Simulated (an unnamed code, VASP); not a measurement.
**Al3GaN4 in VASP and in the unnamed code**

POSCAR

```
Al3GaN4
1.0
   -5.0380822009      0.0000000000     -0.0000609628
    0.0000000000     -3.1249488261      0.0000000000
   -0.0065814847     -0.3124948826     10.8207859611
Al Ga N
6 2 8
Direct
    0.4997783381      0.4291722463      0.7082775373
    0.4997783381      0.4791722463      0.2082775373
    0.9993316293      0.4957899032      0.0421009685
    0.9993316293      0.4457899032      0.5421009685
    0.9989956742      0.9209527768      0.7904722320
    0.9989956742      0.9709527768      0.2904722320
    0.5005053126      0.9042247768      0.9577522322
    0.5005053126      0.9542247768      0.4577522322
    0.8892930213      0.9042191494      0.9578085062
    0.8892930213      0.9542191494      0.4578085062
    0.8773244104      0.4291783854      0.7082161458
    0.8773244104      0.4791783854      0.2082161458
    0.3745864007      0.4955009497      0.0449905032
    0.3745864007      0.4455009497      0.5449905032
    0.3765862133      0.9212417625      0.7875823748
    0.3765862133      0.9712417625      0.2875823748
```

INCAR.step1

```
PREC = Accurate
ENCUT = 520
ISMEAR = 0
SIGMA = 0.05
LREAL = Auto
LASPH = True
NELM = 100
NBANDS = 56
GGA = PE
ALGO = Normal
EDIFF = 1E-4
LWAVE = True
LCHARG = False
```

The input INCAR.step2:

```
PREC = Accurate
ENCUT = 520
EDIFF = 1E-6
ISMEAR = 0
SIGMA = 0.05
LREAL = Auto
LASPH = True
NELM = 100
ALGO = Normal
ISIF = 2
LWAVE = False
LCHARG = False
METAGGA = R2SCAN
LMIXTAU = True
NBANDS = 56
ISTART = 1
```

The input KPOINTS:

```
regular mesh
0
Gamma
  5 7 2
```

Input for the unnamed code:

```yaml
crystal:
  lattice:
    - [-5.0380822009, 0.0, -6.09628e-05]
    - [0.0, -3.1249488261, 0.0]
    - [-0.0065814847, -0.3124948826, 10.8207859611]
  atoms:
    - { symbol: Al, position: [0.4997783381, 0.4291722463, 0.7082775373] }
    - { symbol: Al, position: [0.4997783381, 0.4791722463, 0.2082775373] }
    - { symbol: Al, position: [0.9993316293, 0.4957899032, 0.0421009685] }
    - { symbol: Al, position: [0.9993316293, 0.4457899032, 0.5421009685] }
    - { symbol: Al, position: [0.9989956742, 0.9209527768, 0.790472232] }
    - { symbol: Al, position: [0.9989956742, 0.9709527768, 0.290472232] }
    - { symbol: Ga, position: [0.5005053126, 0.9042247768, 0.9577522322] }
    - { symbol: Ga, position: [0.5005053126, 0.9542247768, 0.4577522322] }
    - { symbol: "N", position: [0.8892930213, 0.9042191494, 0.9578085062] }
    - { symbol: "N", position: [0.8892930213, 0.9542191494, 0.4578085062] }
    - { symbol: "N", position: [0.8773244104, 0.4291783854, 0.7082161458] }
    - { symbol: "N", position: [0.8773244104, 0.4791783854, 0.2082161458] }
    - { symbol: "N", position: [0.3745864007, 0.4955009497, 0.0449905032] }
    - { symbol: "N", position: [0.3745864007, 0.4455009497, 0.5449905032] }
    - { symbol: "N", position: [0.3765862133, 0.9212417625, 0.7875823748] }
    - { symbol: "N", position: [0.3765862133, 0.9712417625, 0.2875823748] }
basis:
  ecutwfc: 500
kpoints:
  mp_grid: { grid: [5, 7, 2] }
hamiltonian:
  xc: r2scan
scf:
  occupations: { method: gaussian, width: 0.05 }
output:
  forces: true
  stress: true
  eigenvalues: true
```

Alike in both runs: task single point; functional r2SCAN; k mesh 5 × 7 × 2; occupations gaussian, width 0.05 eV; no spin polarisation.

```csv
,VASP,unnamed code
version,VASP 6.6.1,unnamed code
potentials or method,"VASP PAW PBE potentials, release 64 (Al, Ga_d, N)","scalar-relativistic, plane waves, PAW"
plane-wave cutoff (eV),520,500
valence electrons in the cell,84,84
```

The unnamed code gave:

* gap on the k mesh at the Fermi level (eV): 4.05
* least direct gap on the mesh (eV): 4.05
* pressure (GPa): 4.1
* traceless stress, the component that is largest in VASP (GPa): 10.19
* rms of the force components (eV/Å): 1.659

Question: Estimate VASP's values.

Answer: gap on the k mesh at the Fermi level (eV): 4.07; least direct gap on the mesh (eV): 4.07; pressure (GPa): 4.1; traceless stress, the component that is largest in VASP (GPa): 10.34; rms of the force components (eV/Å): 1.686.

VASP's potentials were made for PBE, not for r2SCAN. Atom by atom the forces differ by 0.037 eV/Å (rms over components).

Run times:

- unnamed code: 38 s of wall time on 2 threads of an Arm Neoverse V1, started by `dft run input.yaml --threads 2 --pin off --max-ram 5120MiB --backend cpu --events-out ev --progress --plain --runs-dir out`.

Each run was timed once on a shared host, so it is rough. A time includes anything else that the run computed. The unnamed code was a development build. These times show the scale of the cost.
